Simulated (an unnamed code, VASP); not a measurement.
## CdSe in VASP and in the unnamed code

The input INCAR:

```
SYSTEM = CdSe
  PREC = Accurate
  ENCUT = 600
  EDIFF = 1E-6
  ISMEAR = -1
  SIGMA = 0.05
  LREAL = .False.
  LASPH = .True.
  NELM = 60
  ALGO = Normal
  ISIF = 3
  LWAVE = .False.
  LCHARG = .False.
  GGA = PE
  IVDW = 13
  IBRION = 2
  NSW = 60
  EDIFFG = -0.01
```

KPOINTS

```
regular mesh
0
Gamma
  7 7 4
  0 0 0
```

File POSCAR:

```
CdSe
1.0
    4.3000000000      0.0000000000      0.0000000000
   -2.1500000000      3.7239092363      0.0000000000
    0.0000000000      0.0000000000      7.0200000000
Cd Se
2 2
Direct
    0.6666666667      0.3333333333      0.5000000000
    0.3333333333      0.6666666667      0.0000000000
    0.6666666667      0.3333333333      0.8850000000
    0.3333333333      0.6666666667      0.3850000000
```

Contents of input.yaml:

```yaml
crystal:
  lattice:
    - [4.3, 0.0, 0.0]
    - [-2.15, 3.7239092363, 0.0]
    - [0.0, 0.0, 7.02]
  atoms:
    - { symbol: Cd, position: [0.6666666667, 0.3333333333, 0.5] }
    - { symbol: Cd, position: [0.3333333333, 0.6666666667, 0.0] }
    - { symbol: Se, position: [0.6666666667, 0.3333333333, 0.885] }
    - { symbol: Se, position: [0.3333333333, 0.6666666667, 0.385] }
hamiltonian:
  xc: pbe
  pseudopotentials: { kind: paw }
  dispersion: d4
kpoints:
  mp_grid: { grid: [7, 7, 4] }
scf:
  occupations: { method: fermi_dirac, width: 0.05 }
output:
  forces: true
  stress: true
relax:
  f_tol: 0.01
  max_steps: 40
  cell: { stress_tol: 0.05 }
```

Alike in both runs: task relaxation of cell and atoms; functional PBE; dispersion D4; k mesh 7 × 7 × 4; occupations fermi-dirac, width 0.05 eV; no spin polarisation.

|  | VASP | unnamed code |
| --- | --- | --- |
| version | VASP 6.6.1 | unnamed code |
| potentials or method | VASP PAW PBE potentials, release 64 (Cd, Se) | unnamed-code PAW |
| plane-wave cutoff (eV) | 600 | 420 |
| valence electrons in the cell | 36 | 72 |

VASP gave:

```
relaxed volume (Å³/atom)                                                      : 28.72
relaxed length of the cell vector where the two differ most in proportion (Å) : 7.078
```

**Question.** Which values does the unnamed code return?

**Answer.** Relaxed volume (Å³/atom): 28.58; relaxed length of the cell vector where the two differ most in proportion (Å): 7.064.

VASP's potentials hold 36 valence electrons a cell and the unnamed code's 72, so a difference there can come from the potentials and not from the codes.

Noted on the unnamed code's run: odd divisions of the mesh miss points on the zone boundary, where band edges often lie, so the gap on the mesh can be too wide; the plane-wave basis is chosen anew once the cell has moved, so the energies of steps on either side of that aren't comparable.

Cost of the runs:

- unnamed code: 9.1 s of wall time on 2 threads of an Intel Xeon 6975P-C (Granite Rapids), started by `dft run input.yaml --threads 2 --pin off --max-ram 5120MiB --backend cpu --events-out ev --progress --plain --runs-dir out`.

Each run was timed once on a shared host, so it is rough. The unnamed code's time covers its whole relaxation, of 5 steps. The unnamed code was a development build.
